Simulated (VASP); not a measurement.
# Li2O (Fm-3m) in VASP: single point with PBE

Aim: the single point of Li2O with PBE.

All numbers are computed with VASP 6.6.1; they aren't measurements. Logs are shortened: lines on timing, memory, paths and dates and some standing lists are left out, and cuts for length are marked.

## (1) The cell of the first run

Symmetry: Fm-3m, No. 225, cubic system. The conventional cell has a = 4.610 Å, b = 4.610 Å, c = 4.610 Å, α = 90.00°, β = 90.00°, γ = 90.00°. Within 2.6 Å of Li (site symmetry -43m) lie 4 O at 2.00 Å and 6 Li at 2.30 to 2.31 Å. O (site symmetry m-3m) has 8 Li at 2.00 Å within 2.6 Å.

## (2) Single point, PBE

Contents of INCAR:

```
SYSTEM = Li2O
PREC     = Accurate       ! precision mode
ENCUT    = 750            ! plane-wave cutoff, eV
EDIFF    = 1E-6           ! SCF threshold, eV
ISMEAR   = 0              ! smearing method
SIGMA    = 0.01           ! smearing width, eV
LREAL    = .FALSE.        ! projectors in reciprocal space
LASPH    = .TRUE.         ! aspherical terms in the spheres
NELM     = 120            ! most SCF steps
ALGO     = Normal         ! electronic algorithm
ISIF     = 2              ! what is computed and relaxed
LWAVE    = .FALSE.        ! write WAVECAR
LCHARG   = .TRUE.         ! write CHGCAR
GGA      = PE             ! functional
LELF     = .TRUE.         ! ELF
LVHAR    = .TRUE.       
NBANDS   = 13             ! bands
GGA_COMPAT= .FALSE.
```

Contents of KPOINTS:

```
Automatic mesh
0
G
  6 6 6
  0 0 0
```

Contents of POSCAR:

```
Li2O
1.0
    0.0000000000      2.3050000000      2.3050000000
    2.3050000000      0.0000000000      2.3050000000
    2.3050000000      2.3050000000      0.0000000000
Li O
2 1
Direct
    0.2500000000      0.2500000000      0.2500000000
    0.7500000000      0.7500000000      0.7500000000
    0.0000000000      0.0000000000      0.0000000000
```

Potentials or basis: VASP PAW PBE potentials, release 64 (Li_sv, O).

Started as:

```console
$ cat potpaw_PBE.64/Li_sv/POTCAR potpaw_PBE.64/O/POTCAR > POTCAR
$ mpirun -np 1 vasp_std > vasp.out
```

OUTCAR:

```text
SYSTEM = Li2O
   PREC = Accurate
   ENCUT = 750
   EDIFF = 1E-6
   ISMEAR = 0
   LREAL = .FALSE.
   LASPH = .TRUE.
   NELM = 120
   ISIF = 2
   GGA = PE

 ion  position               nearest neighbor table
   1  0.250  0.250  0.250-   3 2.00   3 2.00   3 2.00   3 2.00   2 2.31   2 2.31   2 2.31   2 2.31
                             2 2.31   2 2.31
   2  0.750  0.750  0.750-   3 2.00   3 2.00   3 2.00   3 2.00   1 2.31   1 2.31   1 2.31   1 2.31
                             1 2.31   1 2.31
   3  0.000  0.000  0.000-   1 2.00   2 2.00   2 2.00   2 2.00   2 2.00   1 2.00   1 2.00   1 2.00

  LATTYP: Found a face centered cubic cell.
 ALAT       =     4.6100000000

  Lattice vectors:

 A1 = (   0.0000000000,   2.3050000000,   2.3050000000)
 A2 = (   2.3050000000,   0.0000000000,   2.3050000000)
 A3 = (   2.3050000000,   2.3050000000,   0.0000000000)

Analysis of symmetry for initial positions (statically):
=====================================================================
 Subroutine PRICEL returns:
 Original cell was already a primitive cell.

 Routine SETGRP: Setting up the symmetry group for a
 face centered cubic supercell.

 Subroutine GETGRP returns: Found 48 space group operations
 (whereof 48 operations were pure point group operations)
 out of a pool of 48 trial point group operations.

The static configuration has the point symmetry O_h .

Analysis of symmetry for dynamics (positions and initial velocities):
=====================================================================
 Subroutine PRICEL returns:
 Original cell was already a primitive cell.

 Routine SETGRP: Setting up the symmetry group for a
 face centered cubic supercell.

 Subroutine GETGRP returns: Found 48 space group operations
 (whereof 48 operations were pure point group operations)
 out of a pool of 48 trial point group operations.

The dynamic configuration has the point symmetry O_h .

 Subroutine INISYM returns: Found 48 space group operations
 (whereof 48 operations are pure point group operations),
 and found     1 'primitive' translations

----------------------------------------------------------------------------------------

                                     Primitive cell

  volume of cell :      24.4930

  direct lattice vectors                    reciprocal lattice vectors
     0.000000000  2.305000000  2.305000000    -0.216919740  0.216919740  0.216919740
     2.305000000  0.000000000  2.305000000     0.216919740 -0.216919740  0.216919740
     2.305000000  2.305000000  0.000000000     0.216919740  0.216919740 -0.216919740

  length of vectors
     3.259762261  3.259762261  3.259762261     0.375716010  0.375716010  0.375716010

  position of ions in fractional coordinates (direct lattice)
     0.250000000  0.250000000  0.250000000
     0.750000000  0.750000000  0.750000000
     0.000000000  0.000000000  0.000000000

  ion indices of the primitive-cell ions
   primitive index   ion index
                 1           1
                 2           2
                 3           3

----------------------------------------------------------------------------------------

 KPOINTS: Automatic mesh

Automatic generation of k-mesh.
 Grid dimensions read from file:
 generate k-points for:    6    6    6

 Generating k-lattice:

  Cartesian coordinates                     Fractional coordinates (reciprocal lattice)
    -0.036153290  0.036153290  0.036153290     0.166666667  0.000000000  0.000000000
     0.036153290 -0.036153290  0.036153290     0.000000000  0.166666667  0.000000000
     0.036153290  0.036153290 -0.036153290     0.000000000  0.000000000  0.166666667

  Length of vectors
     0.062619335  0.062619335  0.062619335

  Shift w.r.t. Gamma in fractional coordinates (k-lattice)
     0.000000000  0.000000000  0.000000000

 Subroutine IBZKPT returns following result:
 ===========================================

 Found     16 irreducible k-points:

 Following reciprocal coordinates:
            Coordinates               Weight
  0.000000  0.000000  0.000000      1.000000
  0.166667  0.000000  0.000000      8.000000
  0.333333  0.000000  0.000000      8.000000
  0.500000  0.000000  0.000000      4.000000
  0.166667  0.166667  0.000000      6.000000
  0.333333  0.166667  0.000000     24.000000
[... 8 lines left out ...]
 -0.333333  0.333333  0.166667     24.000000
 -0.333333  0.500000  0.166667     12.000000
   k-points           NKPTS =     16   k-points in BZ     NKDIM =     16   number of bands    NBANDS=     13
   number of dos      NEDOS =    301   number of ions     NIONS =      3
   total plane-waves  NPLWV =  27000
   dimension x,y,z NGX =    30 NGY =   30 NGZ =   30
   dimension x,y,z NGXF=    60 NGYF=   60 NGZF=   60
   ions per type =               2   1
   NGX,Y,Z   is equivalent  to a cutoff of  15.30, 15.30, 15.30 a.u.
   NGXF,Y,Z  is equivalent  to a cutoff of  30.60, 30.60, 30.60 a.u.
 SYSTEM =  Li2O
   PREC   = accura    normal or accurate (medium, high low for compatibility)
   ISTART =      0    job   : 0-new  1-cont  2-samecut
   ICHARG =      2    charge: 1-file 2-atom 10-const
   ISPIN  =      1    spin polarized calculation?
   LNONCOLLINEAR =      F non collinear calculations
   LSORBIT =      F    spin-orbit coupling
   LASPH  =      T    aspherical Exc in radial PAW
   ENCUT  =  750.0 eV  55.12 Ry    7.42 a.u.   7.28  7.28  7.28*2*pi/ulx,y,z
   NELM   =    120;   NELMIN=  2; NELMDL= -5     # of ELM steps
   EDIFF  = 0.1E-05   stopping-criterion for ELM
   LREAL  =      F    real-space projection
   EDIFFG = 0.1E-04   stopping-criterion for IOM
   NSW    =      0    number of steps for IOM
   IBRION =     -1    ionic relax: 0-MD 1-quasi-New 2-CG
   NFREE  =      0    steps in history (QN), initial steepest desc. (CG)
   ISIF   =      2    stress and relaxation
   ISYM   =      2    0-nonsym 1-usesym 2-fastsym
   POTIM  = 0.5000    time-step for ionic-motion
   TEBEG  =    0.0;   TEEND  =   0.0 temperature during run
   PSTRESS=    0.0 pullay stress
   NELECT =      12.0000    total number of electrons
   NUPDOWN=      -1.0000    fix difference up-down
   EMIN   =  10.00;   EMAX   =-10.00  energy-range for DOS
   EFERMI =   0.00;   METHOD = LEGACY
   ISMEAR =     0;   SIGMA  =   0.01  broadening in eV -4-tet -1-fermi 0-gaus
   EFERMI_NEDOS =   21; number of points for ismear=-14 and -15
   IALGO  =     38    algorithm
   IMIX   =      4    mixing-type and parameters
     AMIX     =   0.40;   BMIX     =  1.00
     AMIX_MAG =   1.60;   BMIX_MAG =  1.00
  volume/ion in A,a.u.               =       8.16        55.10
  Fermi-wavevector in a.u.,A,eV,Ry     =   1.290588  2.438858 22.662103  1.665618
  Thomas-Fermi vector in A             =   2.422410
   LORBIT       =      0    0 simple, 1 ext, 2 COOP (PROOUT), +10 PAW based schemes
   GGA     = PE    functional components
   LHFCALC =     F    Hartree Fock is set to
   AEXX    =    0.0000 exact exchange contribution
   IVDW    =     0    specifies the selected vdW correction
   LEPSILON=     F    determine dielectric tensor
   LRPA    =     F    only Hartree local field effects (RPA)
 non-spin polarized calculation
 Gauss-broadening in eV      SIGMA  =   0.01
  energy-cutoff  :      750.00
  volume of cell :       24.49
 maximum number of plane-waves:      1158
 NGX is ok and might be reduce to    30

 number of electron      12.0000001 magnetization

 Free energy of the ion-electron system (eV)
  ---------------------------------------------------
  ext. energy  EPLUGINS =         0.00000000
  ---------------------------------------------------
  free energy    TOTEN  =       -14.35534378 eV

  energy without entropy =      -14.35534378  energy(sigma->0) =      -14.35534378

 E-fermi :   1.5756     XC(G=0):  -9.7784

 val. band max:        1.3664190014   @ k =   0.0000   0.0000   0.0000
 cond. band min:       6.3573171299   @ k =   0.5000   0.5000   0.0000
 fundamental gap:      4.9908981286
 Fermi energy:         1.5755940921

 k-point     1 :       0.0000    0.0000    0.0000
  band No.  band energies     occupation
      1     -41.6046      2.00000
      2     -41.2684      2.00000
      3     -14.0924      2.00000
      4       1.3664      2.00000
      5       1.3664      2.00000
      6       1.3664      2.00000
      7       6.6782      0.00000
      8      13.3401      0.00000
      9      13.3401      0.00000
     10      13.3401      0.00000
     11      20.4332      0.00000
     12      20.4332      0.00000
     13      20.4332      0.00000

 k-point     2 :       0.1667    0.0000    0.0000
  band No.  band energies     occupation
      1     -41.5785      2.00000
      2     -41.2878      2.00000
      3     -14.0399      2.00000
      4       0.5230      2.00000
      5       1.2442      2.00000
      6       1.2442      2.00000
      7       7.3830      0.00000
      8      13.3387      0.00000
      9      13.6770      0.00000
     10      13.6770      0.00000
     11      18.6310      0.00000
     12      18.6310      0.00000
     13      21.3184      0.00000

 k-point     3 :       0.3333    0.0000    0.0000
  band No.  band energies     occupation
      1     -41.5102      2.00000
      2     -41.3428      2.00000
      3     -13.9264      2.00000
      4      -0.8336      2.00000
      5       1.0207      2.00000
      6       1.0207      2.00000
      7       8.9483      0.00000
      8      12.6597      0.00000
      9      13.7231      0.00000
     10      13.7231      0.00000
     11      18.4693      0.00000
     12      18.4693      0.00000
     13      23.1926      0.00000

 k-point     4 :       0.5000    0.0000    0.0000
  band No.  band energies     occupation
      1     -41.4238      2.00000
      2     -41.4226      2.00000
      3     -13.8649      2.00000
      4      -1.4192      2.00000
      5       0.9179      2.00000
      6       0.9179      2.00000
      7      10.6187      0.00000
      8      11.2390      0.00000
      9      13.4648      0.00000
     10      13.4648      0.00000
     11      19.2772      0.00000
     12      19.2772      0.00000
     13      24.2672      0.00000

 k-point     5 :       0.1667    0.1667    0.0000
  band No.  band energies     occupation
      1     -41.5718      2.00000
      2     -41.2923      2.00000
      3     -14.0240      2.00000
      4       0.7353      2.00000
      5       0.9801      2.00000
      6       0.9801      2.00000
      7       7.3756      0.00000
      8      13.6180      0.00000
      9      13.6180      0.00000
     10      14.1113      0.00000
     11      16.3859      0.00000
     12      22.1889      0.00000
     13      22.1889      0.00000
[... 129 lines left out ...]
 k-point    14 :       0.5000    0.3333    0.1667
  band No.  band energies     occupation
      1     -41.4772      2.00000
      2     -41.3662      2.00000
      3     -13.8598      2.00000
      4      -0.6639      2.00000
      5       0.1691      2.00000
      6       0.5991      2.00000
      7       8.4052      0.00000
      8      12.4627      0.00000
      9      14.7586      0.00000
     10      15.3300      0.00000
     11      16.8729      0.00000
     12      21.3344      0.00000
     13      23.6825      0.00000

 k-point    15 :      -0.3333    0.3333    0.1667
  band No.  band energies     occupation
      1     -41.4195      2.00000
      2     -41.4192      2.00000
      3     -13.8205      2.00000
      4      -0.8838      2.00000
      5       0.1059      2.00000
      6       0.3098      2.00000
      7       8.9246      0.00000
      8      11.7774      0.00000
      9      15.0391      0.00000
     10      15.2416      0.00000
     11      19.0984      0.00000
     12      19.4388      0.00000
     13      24.5219      0.00000

 k-point    16 :      -0.3333    0.5000    0.1667
  band No.  band energies     occupation
      1     -41.4454      2.00000
      2     -41.3907      2.00000
      3     -13.8087      2.00000
      4      -0.3660      2.00000
      5      -0.1839      2.00000
      6      -0.0763      2.00000
      7       7.8218      0.00000
      8      12.7558      0.00000
      9      15.2467      0.00000
     10      15.8426      0.00000
     11      18.2527      0.00000
     12      21.4188      0.00000
     13      23.4508      0.00000

------------------------ aborting loop because EDIFF is reached ----------------------------------------

  FORCE on cell =-STRESS in cart. coord.  units (eV):
  Direction    XX          YY          ZZ          XY          YZ          ZX
  --------------------------------------------------------------------------------------
  -------------------------------------------------------------------------------------
  Total        0.0798286      0.0798286      0.0798286      0.0000000     -0.0000000      0.0000000
  in kB        5.2218718      5.2218718      5.2218718      0.0000000     -0.0000000      0.0000000
  external PRESSURE =       5.2218718 kB  Pullay stress =       0.0000000 kB

 VOLUME and BASIS-vectors are now :
 -----------------------------------------------------------------------------
  energy-cutoff  :      750.00
  volume of cell :       24.49
      direct lattice vectors                 reciprocal lattice vectors
     0.000000000  2.305000000  2.305000000    -0.216919740  0.216919740  0.216919740
     2.305000000  0.000000000  2.305000000     0.216919740 -0.216919740  0.216919740
     2.305000000  2.305000000  0.000000000     0.216919740  0.216919740 -0.216919740

 POSITION                                       TOTAL-FORCE (eV/Angst)
 -----------------------------------------------------------------------------------
      1.15250      1.15250      1.15250        -0.000000     -0.000000      0.000000
      3.45750      3.45750      3.45750         0.000000      0.000000     -0.000000
      0.00000      0.00000      0.00000         0.000000     -0.000000      0.000000
 -----------------------------------------------------------------------------------
    total drift:                                0.000000     -0.000000      0.000000

  FREE ENERGIE OF THE ION-ELECTRON SYSTEM (eV)
  ---------------------------------------------------
  free  energy   TOTEN  =       -14.3553437849 eV

  energy  without entropy=      -14.3553437849  energy(sigma->0) =      -14.35534378
```

Wall time 13 s (1 thread of Intel Xeon Platinum 8259CL at 2.50GHz (Skylake/Cascade Lake), shared host); peak memory 0.15 GiB.

What came out:

- Free energy: -14.3553 eV
- Pressure: 0.5 GPa
- Band gap on the k mesh: 4.99 eV (least direct gap 5.31 eV)
